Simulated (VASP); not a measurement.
Runs of VASP 6.6.1 on CsCl. The structure is that of space group Pm-3m (No. 221), or close to it. The cells are those of the table. 

```tsv
cell	gap on the mesh (eV)	pressure (GPa)
a = 3.793, b = 3.793, c = 3.958 Å, 2 atoms	5.44	(b)
a = 3.958, b = 3.958, c = 3.793 Å, 2 atoms	5.47	(a)
a = 3.958, b = 3.958, c = 4.123 Å, 2 atoms	5.69	2.3
a = 3.958 Å, 2 atoms	(c)	3.6
a = 4.453 Å, 2 atoms	5.04	-2.3
a = 4.288 Å, 2 atoms	5.51	-1.4
a = 3.793 Å, 2 atoms	5.44	(d)
```

Alike in all rows: task single point; level r2SCAN; potentials or basis VASP PAW PBE potentials, release 64 (Cs_sv, Cl); no spin polarisation; k mesh 6 × 6 × 6; cutoff (eV) 550; smearing gaussian 0.05 eV.

Task: Estimate the missing entries.

Result: (a) 5.3; (b) 7.2; (c) 5.74; (d) 9.6.

Caveats: the PAW data sets were made with another functional, which shifts forces and pressure a little; spin-orbit coupling is left out, which moves the levels of the heavy elements; the cell stands under pressure (at least some runs).

A k mesh can miss the band edges, and the runs leave out spin-orbit coupling on Cs.

Timing: 7 timed runs behind this (r2SCAN single point; inputs of 2 atoms) needed 1.9 to 3.5 min of wall time each (median 2.4 min), on one MPI rank of Intel Xeon 8259CL. Launch command: `mpirun -np 1 vasp_std > vasp.out`. The hosts were shared, so the times are rough.
